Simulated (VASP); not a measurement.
KZnF3:

```
K Zn F
1.0
     4.04617    0.00000    0.00000
     0.00000    4.04617    0.00000
     0.00000    0.00000    4.04617
K Zn F
1 1 3
Direct
  0.00000 0.00000 0.00000
  0.50000 0.50000 0.50000
  0.50000 0.50000 0.00000
  0.00000 0.50000 0.50000
  0.50000 0.00000 0.50000
```

Base run:

| Quantity | Value |
| --- | --- |
| Program | VASP 6.6.1 |
| Functional | r2SCAN |
| Potentials or basis | VASP PAW PBE potentials, release 64 (K_sv, Zn, F) |
| Cutoff | 660 eV |
| k mesh | 4 × 4 × 4 |
| Occupations | gaussian, width 0.01 eV |
| Spin | no spin polarisation |

Its results: band gap on the k mesh 4.59 eV (least direct gap 6.59 eV); pressure 0.2 GPa.

Task: After a change of settings the same cell gave: band gap on the k mesh 3.60 eV (least direct gap 5.42 eV); pressure -4.2 GPa. Which change was it?
A. functional from r2SCAN to PBE; cutoff from 660 eV to 600 eV; k mesh from 4 × 4 × 4 to 8 × 8 × 8
B. functional from r2SCAN to PBE; cutoff from 660 eV to 600 eV; k mesh from 4 × 4 × 4 to 10 × 10 × 10
C. functional from r2SCAN to PBEsol; cutoff from 660 eV to 600 eV
D. functional from r2SCAN to LDA; potentials or basis from VASP PAW PBE potentials, release 64 (K_sv, Zn, F) to VASP PAW LDA potentials, release 64 (K_sv, Zn, F); cutoff from 660 eV to 600 eV

Result: D.

Caveats: the PAW data sets were made with another functional, which shifts forces and pressure a little (at least some runs); the cell stands under tension (at least some runs).

Wall time of the runs with 5 atoms in the input: LDA single point, 17 s; PBEsol single point, 21 s; PBE single point (3 runs), 21 to 94 s each; r2SCAN single point, 2.3 min. They ran on one MPI rank of AMD EPYC 7R43 (Zen 3). Launch command: `mpirun -np 1 vasp_std > vasp.out`. Each time covers all that its run computed. The hosts were shared with other jobs.
